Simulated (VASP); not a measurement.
# Br: single point with PBEsol

The system is Br.

```
CELL_PARAMETERS angstrom
4.62070 0.00000 0.00000
-2.31035 4.00164 0.00000
0.00000 0.00000 5.24234
ATOMIC_POSITIONS crystal
Br 0.22540 0.00000 0.33333
Br 0.00000 0.22540 0.66667
Br 0.77460 0.77460 0.00000
```

```json
{"Program": "VASP 6.6.1", "Task": "single point", "Functional": "PBEsol", "Potentials or basis": "VASP PAW PBE potentials, release 64 (Br)", "Cutoff": "500 eV", "k mesh": "6 × 6 × 4", "Occupations": "gaussian, width 0.1 eV", "Spin": "no spin polarisation", "Dipole correction": "no", "Further INCAR settings": "ALGO = Normal; EDIFF = 1e-06; NBANDS = 18"}
```

- Pressure: 5.8 GPa
- Largest force: 1.477 eV/Å
- Band gap on the k mesh: zero (an odd number of electrons rules out a gap without spin polarisation)

Forces on the atoms (eV/Å):
```
Br   1.477  0.000  0.000
Br  -0.738  1.279  0.000
Br  -0.738 -1.279  0.000
```

Stress tensor (GPa, compression positive):
```
 2.42  0.00  0.00
 0.00  2.42  0.00
 0.00  0.00 12.66
```

Levels at points of the mesh, in eV from the Fermi level:
| k point | band 7 | band 8 | band 9 | band 10 | band 11 | band 12 | band 13 | band 14 | band 15 | band 16 |
| --- | --- | --- | --- | --- | --- | --- | --- | --- | --- | --- |
| (0.00, 0.00, 0.00) | -3.05 | -3.05 | -2.12 | -0.37 | -0.37 | -0.02 | 4.67 | 6.42 | 6.42 | 8.11 |
| (0.50, 0.00, 0.00) | -3.88 | -3.05 | -2.50 | -0.21 | -0.02 | 0.84 | 5.39 | 6.77 | 8.57 | 9.13 |
| (0.00, 0.00, 0.50) | -2.70 | -2.70 | -2.56 | -0.62 | -0.62 | -0.60 | 6.53 | 6.89 | 6.89 | 7.29 |
| (0.50, 0.00, 0.50) | -2.93 | -2.66 | -2.05 | -0.63 | 0.25 | 0.27 | 5.88 | 7.25 | 7.64 | 8.19 |

Wall time 23 s on 1 thread of Intel Xeon 8481C, with other jobs on the host, peak memory 0.21 GiB.

Caveat: the stress differs along the axes, from 2 to 13 GPa; the PAW data sets were made with another functional, which shifts forces and pressure a little; an odd number of electrons without spin polarisation forces a metal; a magnetic or distorted state may lie lower.
